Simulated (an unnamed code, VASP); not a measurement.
# Two plane-wave programs on Si

```
CELL_PARAMETERS angstrom
4.66594 -2.49557 0.00000
4.66594 2.49557 0.00000
0.00000 0.00000 5.19446
ATOMIC_POSITIONS crystal
Si 0.50000 0.50000 0.77051
Si 0.50000 0.50000 0.22949
Si 0.00000 0.00000 0.27051
Si 0.00000 0.00000 0.72949
Si 0.72622 0.72622 0.50000
Si 0.22622 0.22622 0.00000
Si 0.27378 0.27378 0.50000
Si 0.77378 0.77378 0.00000
```

Change from the starting cell: strain +0.025 along x and y, -0.025 along z, atoms carried along.

Alike in both runs: task single point; functional LDA; k mesh 10 × 10 × 8; occupations gaussian, width 0.15 eV; no spin polarisation.

|  | VASP | unnamed code |
| --- | --- | --- |
| version | VASP 6.6.1 | unnamed code |
| potentials or method | VASP PAW LDA potentials, release 64 (Si) | scalar-relativistic, plane waves, PAW |
| plane-wave cutoff (eV) | 520 | 420 |
| valence electrons in the cell | 32 | 32 |

VASP gave:

```
gap on the k mesh at the Fermi level (eV)                     : none
pressure (GPa)                                                : -2.5
traceless stress, the component that is largest in VASP (GPa) : 4.98
rms of the force components (eV/Å)                            : 0.089
```

Question: Which values does the unnamed code return?

Answer: gap on the k mesh at the Fermi level (eV): none; pressure (GPa): -2.5; traceless stress, the component that is largest in VASP (GPa): 4.97; rms of the force components (eV/Å): 0.089.

LDA's correlation is that of Perdew and Zunger in VASP and of Perdew and Wang (1992) in the unnamed code. Atom by atom the forces differ by 0.000 eV/Å (rms over components). A gap of «none» marks a metal or a gap that the smearing closes.

How long it took:

|  | VASP | unnamed code |
| --- | --- | --- |
| wall time | not given | 10 s |
| run on | 1 core | 2 threads |
| processor | AMD EPYC 7R13 (Zen 3) | virtual AMD Turin (Zen 5) |
| launch command | `mpirun -np 1 vasp_std > vasp.out` | `dft run input.yaml --threads 2 --pin off --max-ram 5120MiB --backend cpu --events-out ev --progress --plain --runs-dir out` |

Each time is that of a single run on a host shared with other jobs, which can slow it. A time includes anything else that the run computed. The unnamed code was a development build. These times show the scale of the cost.
